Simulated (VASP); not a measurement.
B2C:

```xyz
12
Lattice="-2.8356 0.0623 -0.0090 0.1244 -5.4004 -0.0220 1.0337 1.7250 6.0334" Properties=species:S:1:pos:R:3 pbc="T T T"
B     0.7501    0.3040    5.1987
B     0.8615   -2.4376    5.2401
B    -1.1425   -0.3952    3.8905
B    -0.8611   -3.8393    3.7888
B    -2.5178   -1.1375    0.7844
B    -2.4353   -3.9265    0.7740
B    -0.8595    0.4311    2.1899
B    -0.7110   -3.4450    2.2394
C     0.6348   -3.7165    4.5815
C     0.6186   -1.0838    4.4362
C    -2.3002    0.0407    1.4599
C    -2.1022   -2.4731    1.4309
```

* Program: VASP 6.6.1
* Task: relaxation of cell and atoms
* Functional: PBE
* Potentials or basis: VASP PAW PBE potentials, release 64 (B, C)
* Cutoff: 600 eV
* k mesh: 8 × 4 × 4
* Occupations: gaussian, width 0.2 eV
* Spin: no spin polarisation

At the start: pressure 13.2 GPa; volume 7.68 Å³/atom.

Q: How do energy, volume and symmetry change on relaxing?

A: Over 28 steps the energy falls by 421.4 meV/atom and the volume is 7.63 Å³/atom (-0.7 %); space group P1 (No. 1, to 0.1 Å) before, P-1 (No. 2, to 0.1 Å).

The path:
```csv
step,energy change (eV),largest force (eV/Å),pressure (GPa),volume (Å³)
1,0.0000,10.4284,13.21,92.18
2,-0.5264,8.0023,-6.36,100.66
3,-3.2893,4.3300,-8.22,95.86
4,-4.1995,3.7773,-0.14,92.68
5,-4.4460,2.4558,-4.18,93.62
6,-4.8157,1.8914,2.05,90.79
7,-4.8451,1.1895,0.30,91.40
8,-4.9744,0.7327,0.82,90.97
9,-4.9745,0.7641,0.85,90.96
10,-5.0160,0.4690,0.01,91.23
11,-5.0169,0.3414,0.10,91.19
12,-5.0295,0.3156,0.02,91.31
13,-5.0295,0.3169,0.02,91.31
14,-5.0396,0.1593,0.05,91.38
15,-5.0414,0.2206,0.07,91.43
16,-5.0487,0.1153,-0.09,91.51
17,-5.0500,0.1476,-0.19,91.56
18,-5.0530,0.0894,-0.08,91.52
19,-5.0532,0.1468,-0.04,91.51
20,-5.0546,0.0627,0.16,91.46
21,-5.0546,0.0689,0.21,91.46
22,-5.0554,0.0421,0.05,91.53
23,-5.0554,0.0489,-0.01,91.56
24,-5.0557,0.0352,-0.09,91.59
25,-5.0557,0.0422,-0.10,91.60
26,-5.0560,0.0307,0.02,91.57
27,-5.0560,0.0402,0.12,91.54
28,-5.0563,0.0249,0.10,91.56
```

Final structure:
```cif
data_structure
_symmetry_space_group_name_H-M 'P 1'
_symmetry_Int_Tables_number 1
_cell_length_a 2.7550
_cell_length_b 5.5467
_cell_length_c 6.3315
_cell_angle_alpha 106.300
_cell_angle_beta 99.217
_cell_angle_gamma 89.998
_cell_volume 91.56
loop_
_atom_site_label
_atom_site_type_symbol
_atom_site_fract_x
_atom_site_fract_y
_atom_site_fract_z
_atom_site_occupancy
B1 B 0.08762 0.20587 0.86911 1
B2 B 0.07004 0.70746 0.85861 1
B3 B 0.54746 0.30240 0.64986 1
B4 B 0.54509 0.93967 0.61717 1
B5 B 0.93003 0.29258 0.14141 1
B6 B 0.91247 0.79419 0.13084 1
B7 B 0.45484 0.06033 0.38276 1
B8 B 0.45236 0.69731 0.35007 1
C1 C 0.09708 0.91662 0.74548 1
C2 C 0.08447 0.42237 0.74423 1
C3 C 0.90317 0.08356 0.25470 1
C4 C 0.91538 0.57765 0.25576 1
```

Time and hardware: the PBE cell relaxation behind this (12 atoms in its input) needed 20 min of wall time on one MPI rank of AMD EPYC 9R45 (Zen 5). Command: `mpirun -np 1 vasp_std > vasp.out`. The host was shared with other jobs, which can slow a run.
